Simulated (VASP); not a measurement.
# AcP: single point with PBE

The system is AcP.

```
CELL_PARAMETERS angstrom
0.00000 3.14330 3.14330
3.14330 0.00000 3.14330
3.14330 3.14330 0.00000
ATOMIC_POSITIONS crystal
Ac 0.50000 0.50000 0.50000
P 0.01909 0.98091 0.01909
```

This cell differs from its parent crystal: atom 2 (P) moved 0.12 Å along y.

* Program: VASP 6.6.1
* Task: single point
* Functional: PBE
* Potentials or basis: VASP PAW PBE potentials, release 64 (Ac, P)
* Cutoff: 500 eV
* k mesh: 10 × 10 × 10
* Occupations: gaussian, width 0.05 eV
* Spin: non-collinear spin, zero start, spin-orbit coupling
* Starting moments: [[0.0, 0.0, 0.0], [0.0, 0.0, 0.0]] μB
* Dipole correction: no
* Further INCAR settings: ALGO = Normal; EDIFF = 1e-06; NBANDS = 28

| Quantity | Value |
| --- | --- |
| Pressure | 0.1 GPa |
| Largest force | 0.264 eV/Å |
| Net moment | 0.00 μB per cell |
| Valence electrons inside the program's atomic spheres | Ac 8.32; P 2.54 |

Forces on the atoms (eV/Å):
```
Ac   0.000  0.264  0.000
P    0.000 -0.264  0.000
```

Stress tensor (GPa, compression positive):
```
-0.22  0.00  0.00
 0.00  0.83  0.00
 0.00  0.00 -0.22
```

Moments on the atoms (μB; x, y, z):
```
Ac  0.00 0.00 0.00
P   0.00 0.00 0.00
```

It took 16 min on 1 thread of Intel Xeon 8259CL (shared host), peak memory 0.63 GiB.

Caveat: the cell differs from its parent crystal (atom 2 (P) moved 0.12 Å along y).
